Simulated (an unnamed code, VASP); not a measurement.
## One calculation of SiGe2, two programs

```
Si Ge
1.0
     0.00000    3.07607    3.07607
     3.07607    0.00000    3.07607
     3.07607    3.07607    0.00000
Si Ge
1 2
Cartesian
  0.0000 0.0000 0.0000
  1.5380 1.5380 1.5380
  4.6141 4.6141 4.6141
```

Alike in both runs: task relaxation of cell and atoms; functional r2SCAN; k mesh 14 × 14 × 14; occupations gaussian, width 0.1 eV; no spin polarisation.

```csv
,VASP,unnamed code
version,VASP 6.6.1,unnamed code
potentials or method,"VASP PAW PBE potentials, release 64 (Si, Ge_d)","scalar-relativistic, plane waves, PAW"
plane-wave cutoff (eV),600,500
valence electrons in the cell,32,32
```

|  | VASP | unnamed code | unnamed code less VASP |
| --- | --- | --- | --- |
| gap on the k mesh at the Fermi level, each at its own relaxed structure (eV) | none | none | - |
| relaxed volume (Å³/atom) | 19.26 | 19.29 | +0.025 |
| relaxed length of the cell vector where the two differ most in proportion (Å) | 4.340 | 4.341 | +0.0019 |

VASP's potentials were made for PBE, not for r2SCAN. A gap of «none» marks a metal or a gap that the smearing closes.

Run times:

- unnamed code: 45 s of wall time on 1 thread of an AMD EPYC 7R43 (Zen 3), started by `dft run input.yaml --threads 1 --pin off --max-ram 2560MiB --backend cpu --events-out ev --progress --plain --runs-dir out`.

Each time is that of a single run on a host shared with other jobs, which can slow it. The unnamed code's time covers its whole relaxation, of 3 steps. The unnamed code was a development build.
